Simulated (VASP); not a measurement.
Write the native input for VASP 6.6.1 that does the following.

* Task: single point
* Functional: PBE
* Potentials or basis: VASP PAW PBE potentials, release 64 (Be, Zn, Se)
* Cutoff: 600 eV
* k mesh: 6 × 6 × 3
* Occupations: gaussian, width 0.2 eV
* Spin: no spin polarisation
* Dipole correction: no
* Further INCAR settings: ALGO = Normal; EDIFF = 1e-06; NBANDS = 22

The structure of Be4ZnSe lies in POSCAR:

```
Be4ZnSe
1.0
    3.7393632981     -0.0000000033      0.0000000000
   -1.8696816462      3.2383836118      0.0000000000
    0.0000000000      0.0000000000      6.0357079795
Be Zn Se
4 1 1
Direct
    0.3333333333      0.6666666667      0.8081904412
    0.3333333333      0.6666666667      0.1918095588
    0.6666666667      0.3333333333      0.8081904412
    0.6666666667      0.3333333333      0.1918095588
    0.0000000000      0.0000000000      0.0000000000
    0.0000000000      0.0000000000      0.5000000000
```

One way to write it, as run:

INCAR

```
PREC     = Accurate       # precision mode
ENCUT    = 600            # plane-wave cutoff, eV
EDIFF    = 1E-6           # SCF threshold, eV
ISMEAR   = 0              # smearing method
SIGMA    = 0.2            # smearing width, eV
LREAL    = F              # projectors in reciprocal space
LASPH    = T              # aspherical terms in the spheres
NELM     = 120            # most SCF steps
ALGO     = Normal         # electronic algorithm
ISIF     = 2              # what is computed and relaxed
LWAVE    = F              # write WAVECAR
LCHARG   = F              # write CHGCAR
GGA      = PE             # functional
NBANDS   = 22             # bands
GGA_COMPAT= F
```

KPOINTS

```
regular mesh
0
Gamma
  6 6 3
```

Potentials or basis: VASP PAW PBE potentials, release 64 (Be, Zn, Se).

Run with:

```bash
$ cat potpaw_PBE.64/Be/POTCAR potpaw_PBE.64/Zn/POTCAR potpaw_PBE.64/Se/POTCAR > POTCAR
$ mpirun -np 1 vasp_std > vasp.out
```

Results of the run:

```json
{
  "Pressure": "0.2 GPa",
  "Largest force": "0.012 eV/Å",
  "Band gap on the k mesh": "zero (band 13 reaches 6.14 eV, above the bottom of band 14 at 3.61 eV)"
}
```

Run time: 12 s on 1 thread of Intel(R) Xeon(R) 6975P-C (Granite Rapids), with other jobs on the host, peak memory 0.2 GiB.
